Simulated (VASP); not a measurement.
C:

```
C
1.0
     2.46657    0.00000    0.00000
    -1.23328    2.13611    0.00000
     0.00000    0.00000    8.52674
C
4
Cartesian
  1.2333 2.1361 2.1317
  0.0000 0.0000 6.3951
  0.0000 1.4241 2.1317
  1.2333 0.7120 6.3951
```

Base run:

```yaml
Program: VASP 6.6.1
Functional: PBE
Potentials_or_basis: VASP PAW PBE potentials, release 64 (C)
Cutoff: 600 eV
k_mesh: 15 × 15 × 4
Occupations: fermi-dirac, width 0.01 eV
Spin: no spin polarisation
```

Its results: band gap on the k mesh zero (filled and empty bands touch); pressure 0.0 GPa.

Q: The run is repeated on the same cell with these changes: occupations from fermi-dirac, width 0.01 eV to fermi-dirac, width 0.6 eV. What comes out?

A: Band gap on the k mesh zero (filled and empty bands touch); pressure 0.6 GPa.

Caveats: this functional lacks dispersion, which binds layers or chains, so the pressure and a relaxed spacing across them are unreliable; so wide a smearing shifts energies and pressures (at least some runs).

Of two timed runs behind this (PBE single point; inputs of 4 atoms), the shorter took 48 s of wall time and the longer 51 s, on one MPI rank of Intel Xeon 8481C. Launch command: `mpirun -np 1 vasp_std > vasp.out`. The hosts were shared with other jobs, which can slow a run.
